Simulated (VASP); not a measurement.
Wanted: the native input for a VASP 6.6.1 run.

* Task: single point
* Functional: PBEsol
* Dispersion: D3(BJ)
* Potentials or basis: VASP PAW PBE potentials, release 64 (C)
* Cutoff: 520 eV
* k mesh: 18 × 18 × 1
* Occupations: gaussian, width 0.03 eV
* Spin: no spin polarisation
* Dipole correction: yes
* Further INCAR settings: ALGO = Normal; EDIFF = 1e-06; NBANDS = 11; NELMDL = -8

The structure of C lies in POSCAR:

```
C
1.0
    2.4583702905      0.0000000000      0.0000000000
   -1.2291851453      2.1290111235      0.0000000000
    0.0000000000      0.0000000000     23.8000000000
C
2
Direct
    0.3333333333      0.6666666667      0.2941176471
    0.6666666667      0.3333333333      0.2941176471
```

One way to write it, as run:

INCAR

```
SYSTEM = C
  PREC = Accurate
  ENCUT = 520
  EDIFF = 1E-6
  ISMEAR = 0
  SIGMA = 0.03
  LREAL = .FALSE.
  LASPH = .TRUE.
  NELM = 120
  ALGO = Normal
  ISIF = 2
  LWAVE = .FALSE.
  LCHARG = .FALSE.
  LDIPOL = .TRUE.
  IDIPOL = 3
  DIPOL = 0.5 0.5 0.294
  GGA = PS
  IVDW = 12
  NBANDS = 11
  GGA_COMPAT = .FALSE.
  NELMDL = -8
```

KPOINTS

```
regular mesh
0
G
  18 18 1
  0 0 0
```

Potentials or basis: VASP PAW PBE potentials, release 64 (C).

Launch:

```console
$ cat potpaw_PBE.64/C/POTCAR > POTCAR
$ mpirun -np 1 vasp_std > vasp.out
```

Results of the run:

```
Band gap on the k mesh     : zero (filled and empty bands touch)
Dispersion energy per atom : -0.049 eV
```

It took 70 s on 1 thread of Intel Xeon 8481C, on a shared host, peak memory 0.24 GiB.
